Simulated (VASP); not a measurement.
ZrO2: single point with PBE+D3(BJ)

ZrO2:

```
Zr O
1.0
     5.28577    0.00000    0.00000
     0.00000    5.06973    0.00000
     0.00000    0.00000    5.09480
Zr O
4 8
Direct
  0.96891 0.73318 0.75247
  0.03109 0.26682 0.25247
  0.46891 0.26682 0.75247
  0.53109 0.73318 0.25247
  0.63272 0.93061 0.89122
  0.36728 0.06939 0.39122
  0.13272 0.06939 0.89122
  0.86728 0.93061 0.39122
  0.76923 0.46199 0.00032
  0.23077 0.53801 0.50032
  0.26923 0.53801 0.00032
  0.73077 0.46199 0.50032
```

```json
{
 "Program": "VASP 6.6.1",
 "Task": "single point",
 "Functional": "PBE",
 "Dispersion": "D3(BJ)",
 "Potentials or basis": "VASP PAW PBE potentials, release 64 (Zr_sv, O)",
 "Cutoff": "520 eV",
 "k mesh": "4 × 6 × 6",
 "Occupations": "gaussian, width 0.02 eV",
 "Spin": "no spin polarisation"
}
```

The pressure is 0.3 GPa, the largest force is 0.015 eV/Å and the band gap on the k mesh is 3.87 eV (least direct gap 3.99 eV). The dispersion energy per atom is -0.258 eV.

Forces on the atoms (eV/Å):
```
Zr   0.005 -0.009  0.000
Zr  -0.005  0.009  0.000
Zr   0.005  0.009  0.000
Zr  -0.005 -0.009  0.000
O    0.005 -0.014  0.004
O   -0.005  0.014  0.004
O    0.005  0.014  0.004
O   -0.005 -0.014  0.004
O   -0.007 -0.006 -0.004
O    0.007  0.006 -0.004
O   -0.007  0.006 -0.004
O    0.007 -0.006 -0.004
```

Stress tensor (GPa, compression positive):
```
0.30 0.00 0.00
0.00 0.40 0.00
0.00 0.00 0.31
```

Levels at points of the mesh, in eV from the valence-band top:
```tsv
k point	band 45	band 46	band 47	band 48	band 49	band 50	band 51	band 52
(0.00, 0.00, 0.00)	-0.76	-0.25	-0.12	0.00	4.40	4.43	4.62	4.92
(0.50, 0.00, 0.00)	-0.66	-0.66	-0.41	-0.41	4.56	4.56	4.90	4.90
(0.00, 0.50, 0.00)	-0.73	-0.39	-0.18	-0.11	3.87	4.29	4.40	4.92
(0.50, 0.50, 0.00)	-0.67	-0.67	-0.46	-0.46	4.21	4.21	4.46	4.46
(0.00, 0.00, 0.50)	-0.36	-0.36	-0.26	-0.26	4.05	4.05	4.57	4.57
(0.50, 0.00, 0.50)	-0.69	-0.69	-0.69	-0.69	4.53	4.53	4.53	4.53
(0.00, 0.50, 0.50)	-0.94	-0.94	-0.37	-0.37	3.99	3.99	4.28	4.28
(0.50, 0.50, 0.50)	-0.82	-0.82	-0.82	-0.82	4.11	4.11	4.11	4.11
```

It took 9.1 min on 1 thread of Intel(R) Xeon(R) 6975P-C (Granite Rapids), on a shared host, peak memory 0.44 GiB.

A k mesh can miss the band edges.
